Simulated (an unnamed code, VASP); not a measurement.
# ZnBr3: VASP beside the unnamed code

```
CELL_PARAMETERS angstrom
4.68796 0.00000 0.00000
0.00000 4.68796 0.00000
0.00000 0.00000 4.68796
ATOMIC_POSITIONS crystal
Zn 0.00000 0.00000 0.00000
Br 0.00000 0.50000 0.50000
Br 0.50000 0.00000 0.50000
Br 0.50000 0.50000 0.00000
```

Alike in both runs: functional PBE; k mesh 10 × 10 × 10; occupations gaussian, width 0.1 eV; no spin polarisation.

The unnamed code relaxed the structure, and its values are those at the end. VASP's run is a single point on that final structure, the one shown.

|  | VASP | unnamed code |
| --- | --- | --- |
| version | VASP 6.6.1 | unnamed code |
| potentials or method | VASP PAW PBE potentials, release 64 (Zn, Br) | scalar-relativistic, plane waves, PAW |
| plane-wave cutoff (eV) | 520 | 420 |
| valence electrons in the cell | 33 | 33 |

```tsv
	VASP	unnamed code	unnamed code less VASP
gap on the k mesh at the Fermi level (eV)	none	none	-
pressure (GPa)	0.0	0.0	-0.01
```

A gap of «none» marks a metal or a gap that the smearing closes.

Cost of the runs:

- unnamed code: 14 s of wall time on 1 thread of an Intel Xeon 6975P-C (Granite Rapids), started by `dft run input.yaml --threads 1 --pin off --max-ram 2560MiB --backend cpu --events-out ev --progress --plain --runs-dir out`.

Each time is that of a single run on a host shared with other jobs, which can slow it. The unnamed code's time covers its whole relaxation, of 4 steps. The unnamed code was a development build. These times show the scale of the cost.
